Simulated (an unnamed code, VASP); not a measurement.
Given: the input of a run of the unnamed code on Ti2Mo3.

input.yaml

```yaml
crystal:
  lattice:
    - [2.8479936316, 0.0, 0.0]
    - [-1.0646527624, 2.6415113517, 0.0]
    - [0.0, 0.0, 23.5014430068]
  atoms:
    - { symbol: Mo, position: [0.0, 0.0, 0.3191293402] }
    - { symbol: Ti, position: [0.5, 0.5, 0.4095646701] }
    - { symbol: Mo, position: [0.0, 0.0, 0.5] }
    - { symbol: Ti, position: [0.5, 0.5, 0.5904353299] }
    - { symbol: Mo, position: [0.0, 0.0, 0.6808706598] }
kpoints:
  mp_grid: { grid: [10, 10, 1] }
scf:
  occupations: { method: fermi_dirac, width: 0.05 }
hamiltonian:
  xc: pbe
  pseudopotentials: { kind: all_electron, lapw: { basis_error: 0.001 } }
output:
  forces: true
  stress: true
  eigenvalues: true
  populations: true
```

Potentials or basis: all-electron LAPW, scalar-relativistic.

Launch:

```bash
$ dft run input.yaml --threads 8 --pin off --max-ram 28672MiB --backend cpu --events-out ev --progress --plain --runs-dir out
```

Question: Translate it to VASP 6.6.1. Potentials there: VASP PAW PBE potentials, release 64 (Mo_sv, Ti_sv).

Answer: As run (the cutoff follows the program's own potentials):

File INCAR:

```
SYSTEM = Ti2Mo3
ALGO = Normal
EDIFF = 1E-6
ENCUT = 400
GGA = PE
GGA_COMPAT = .False.
ISIF = 2
ISMEAR = -1
LASPH = .True.
LCHARG = .False.
LREAL = .False.
LWAVE = .False.
NBANDS = 41
NELM = 120
NELMDL = -8
PREC = Accurate
SIGMA = 0.05
```

KPOINTS

```
k-points
0
Gamma
  10 10 1
  0 0 0
```

POSCAR

```
Ti2Mo3
1.0
    2.8479936316      0.0000000000      0.0000000000
   -1.0646527624      2.6415113517      0.0000000000
    0.0000000000      0.0000000000     23.5014430068
Mo Ti
3 2
Direct
    0.0000000000      0.0000000000      0.3191293402
    0.0000000000      0.0000000000      0.5000000000
    0.0000000000      0.0000000000      0.6808706598
    0.5000000000      0.5000000000      0.4095646701
    0.5000000000      0.5000000000      0.5904353299
```

Potentials or basis: VASP PAW PBE potentials, release 64 (Mo_sv, Ti_sv).

Run with:

```bash
$ cat potpaw_PBE.64/Mo_sv/POTCAR potpaw_PBE.64/Ti_sv/POTCAR > POTCAR
$ mpirun -np 1 vasp_std > vasp.out
```

Both were run:

|  | VASP | unnamed code | unnamed code less VASP |
| --- | --- | --- | --- |
| gap on the k mesh at the Fermi level (eV) | none | none | - |
| rms of the force components (eV/Å) | 0.104 | 0.107 | +0.0033 |

A gap of «none» marks a metal or a gap that the smearing closes. The unnamed code ran all-electron here, and VASP with PAW potentials.

How long it took:

- unnamed code: 34 s of wall time on 8 threads of an Intel Xeon at 2.5 GHz (Skylake/Cascade Lake), started by `dft run input.yaml --threads 8 --pin off --max-ram 28672MiB --backend cpu --events-out ev --progress --plain --runs-dir out`.

Each time is that of a single run on a shared host, so it is rough. A time includes anything else that the run computed. The unnamed code was a development build. These times show the scale of the cost.
